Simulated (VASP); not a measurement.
CaF2:

```
Ca F
1.0
     0.00000    2.73100    2.73100
     2.73100    0.00000    2.73100
     2.73100    2.73100    0.00000
Ca F
1 2
Direct
  0.00000 0.00000 0.00000
  0.25000 0.25000 0.25000
  0.75000 0.75000 0.75000
```

Base run:

* Program: VASP 6.6.1
* Functional: RPBE
* Potentials or basis: VASP PAW PBE potentials, release 64 (Ca_sv, F)
* Cutoff: 600 eV
* k mesh: 8 × 8 × 8
* Occupations: gaussian, width 0.01 eV
* Spin: no spin polarisation

Its results: band gap on the k mesh 7.61 eV (least direct gap 7.87 eV); pressure 6.5 GPa.

Question: The run is repeated on the same cell with these changes: functional from RPBE to PBE. What comes out?

Answer: Band gap on the k mesh 7.28 eV (least direct gap 7.54 eV); pressure 2.4 GPa.

PBE binds more tightly than RPBE, so the same cell stands under less pressure.

Caveats: the cell stands under pressure (at least some runs); the PAW data sets were made with another functional, which shifts forces and pressure a little (at least some runs).

A k mesh can miss the band edges.

Wall times with 3 atoms in the input: PBE single point, 60 s; RPBE single point, 66 s. They ran on one MPI rank of AMD EPYC 7R43 (Zen 3). Launch command: `mpirun -np 1 vasp_std > vasp.out`. This isn't a like-for-like benchmark. The hosts were shared with other jobs, which can slow a run.
